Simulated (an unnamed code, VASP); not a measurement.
Sr2Br in VASP and in the unnamed code

Contents of INCAR:

```
ALGO = Normal ; EDIFF = 1E-7
EDIFFG = -0.04 ; ENCUT = 600
GGA = PE ; IBRION = 2
ISIF = 3 ; ISMEAR = 0
LASPH = True ; LCHARG = False
LREAL = False ; LWAVE = False
NELM = 80 ; NSW = 90
PREC = Accurate ; SIGMA = 0.1
```

KPOINTS

```
k-points
0
Gamma
  4 4 2
```

File POSCAR:

```
Sr2Br
1.0
    5.2013184886      0.0000000000      0.0000000000
    0.0000000000      5.2013184886      0.0000000000
    0.0000000000      0.0000000000      7.4878968370
Sr Br
4 2
Direct
    0.0000000000      0.5000000000      0.2030000000
    0.0000000000      0.5000000000      0.7030000000
    0.5000000000      0.0000000000      0.2970000000
    0.5000000000      0.0000000000      0.7970000000
    0.0000000000      0.0000000000      0.0000000000
    0.5000000000      0.5000000000      0.5000000000
```

Input for the unnamed code:

```yaml
crystal:
  lattice:
    - [5.2013184886, 0.0, 0.0]
    - [0.0, 5.2013184886, 0.0]
    - [0.0, 0.0, 7.487896837]
  atoms:
    - { symbol: Sr, position: [0.0, 0.5, 0.203] }
    - { symbol: Sr, position: [0.0, 0.5, 0.703] }
    - { symbol: Sr, position: [0.5, 0.0, 0.297] }
    - { symbol: Sr, position: [0.5, 0.0, 0.797] }
    - { symbol: Br, position: [0.0, 0.0, 0.0] }
    - { symbol: Br, position: [0.5, 0.5, 0.5] }
basis:
  ecutwfc: 420
kpoints:
  mp_grid: { grid: [4, 4, 2] }
hamiltonian:
  xc: pbe
scf:
  occupations: { method: gaussian, width: 0.1 }
  lower_state_search: "off"
output:
  forces: true
  stress: true
  eigenvalues: true
relax:
  adjacent_minimum: "off"
  f_tol: 0.04
  max_steps: 70
  cell: { stress_tol: 0.4 }
```

Alike in both runs: task relaxation of cell and atoms; functional PBE; k mesh 4 × 4 × 2; occupations gaussian, width 0.1 eV; no spin polarisation.

|  | VASP | unnamed code |
| --- | --- | --- |
| version | VASP 6.6.1 | unnamed code |
| potentials or method | VASP PAW PBE potentials, release 64 (Sr_sv, Br) | scalar-relativistic, plane waves, PAW |
| plane-wave cutoff (eV) | 600 | 420 |
| valence electrons in the cell | 54 | 54 |

The unnamed code gave:

- gap on the k mesh at the Fermi level, each at its own relaxed structure (eV): none
- relaxed volume (Å³/atom): 48.89
- relaxed length of the cell vector where the two differ most in proportion (Å): 5.794

Which values does VASP return?

gap on the k mesh at the Fermi level, each at its own relaxed structure (eV): none; relaxed volume (Å³/atom): 49.97; relaxed length of the cell vector where the two differ most in proportion (Å): 5.863.

A gap of «none» marks a metal or a gap that the smearing closes.

The k mesh is coarse, so the values compare programs but aren't converged. Noted on VASP's run: the volume moved by over 15 %.

How long it took:

|  | VASP | unnamed code |
| --- | --- | --- |
| wall time | not given | 42 s |
| run on | 1 core | 1 thread |
| processor | Intel Xeon 8259CL | Arm Neoverse V2 |
| launch command | `mpirun -np 1 vasp_std > vasp.out` | `dft run input.yaml --threads 1 --pin off --max-ram 2560MiB --backend cpu --events-out ev --progress --plain --runs-dir out` |

Each run was timed once on a shared host, so it is rough. The unnamed code's time covers its whole relaxation, of 8 steps. The unnamed code was a development build. These times show the scale of the cost.
